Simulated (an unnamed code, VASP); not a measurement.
Two plane-wave programs on HPt4

File INCAR:

```
PREC = Accurate
ENCUT = 520
EDIFF = 1E-6
ISMEAR = 0
SIGMA = 0.1
LREAL = F
LASPH = T
NELM = 150
ALGO = Normal
ISIF = 2
LWAVE = F
LCHARG = F
ISPIN = 2
MAGMOM = 0 0 0 0 1
LORBIT = 11
LMAXMIX = 4
LDIPOL = T
IDIPOL = 3
DIPOL = 0.5 0.5 0.317
GGA = PE
NBANDS = 32
```

File KPOINTS:

```
Automatic mesh
0
Gamma
  9 7 1
```

POSCAR

```
HPt4
1.0
    2.8071640675      0.0000000000      0.0000000000
    0.0000000000      3.9699294961      0.0000000000
    0.0000000000      0.0000000000     21.1553936849
Pt H
4 1
Direct
    0.5000000000      0.5000000000      0.1890770770
    0.0000000000      0.0000000000      0.2554233740
    0.5000000000      0.5000000000      0.3268881911
    0.0000000000      0.0000000000      0.3854994999
    0.3750000000      0.3750000000      0.4256783787
```

Input for the unnamed code:

```yaml
crystal:
  lattice:
    - [2.8071640675, 0.0, 0.0]
    - [0.0, 3.9699294961, 0.0]
    - [0.0, 0.0, 21.1553936849]
  atoms:
    - { symbol: Pt, position: [0.5, 0.5, 0.189077077] }
    - { symbol: Pt, position: [0.0, 0.0, 0.255423374] }
    - { symbol: Pt, position: [0.5, 0.5, 0.3268881911] }
    - { symbol: Pt, position: [0.0, 0.0, 0.3854994999] }
    - { symbol: H, position: [0.375, 0.375, 0.4256783787], spin: 1.0 }
basis:
  ecutwfc: 420
kpoints:
  mp_grid: { grid: [9, 7, 1] }
hamiltonian:
  xc: pbe
  pseudopotentials: { kind: paw, paw: { folder: soft_1 } }
scf:
  occupations: { method: gaussian, width: 0.1 }
output:
  forces: true
  eigenvalues: true
  populations: true
magnetization:
  spin_polarized: true
efield:
  axis: 3
  dipole_correction: true
  ramp_width: 0.04
```

Alike in both runs: task single point; functional PBE; k mesh 9 × 7 × 1; occupations gaussian, width 0.1 eV; collinear spin.

```csv
,VASP,unnamed code
version,VASP 6.6.1,unnamed code
potentials or method,"VASP PAW PBE potentials, release 64 (Pt, H)","scalar-relativistic, plane waves, PAW"
plane-wave cutoff (eV),520,420
valence electrons in the cell,41,73
```

The unnamed code gave:

```
gap on the k mesh at the Fermi level (eV) : none
rms of the force components (eV/Å)        : 0.762
net moment per atom (μB)                  : 0.00
```

Estimate VASP's values.

gap on the k mesh at the Fermi level (eV): none; rms of the force components (eV/Å): 0.758; net moment per atom (μB): 0.00.

Atom by atom the forces differ by 0.010 eV/Å (rms over components). A gap of «none» marks a metal or a gap that the smearing closes. With one functional, cell and mesh, what is left measures potentials, basis and numerics. VASP's potentials hold 41 valence electrons a cell and the unnamed code's 73, so a difference there can come from the potentials and not from the codes. The unnamed code's warnings: seeded moment not kept.

Neither program's run includes spin-orbit coupling.

How long it took:

- unnamed code: 270 s of wall time on 1 thread of an Arm Neoverse N1, started by `dft run input.yaml --threads 1 --pin off --max-ram 3072MiB --backend cpu --events-out ev --progress --plain --runs-dir out`.

Each run was timed once on a shared host, so it is rough. A time includes anything else that the run computed. The unnamed code was a development build.
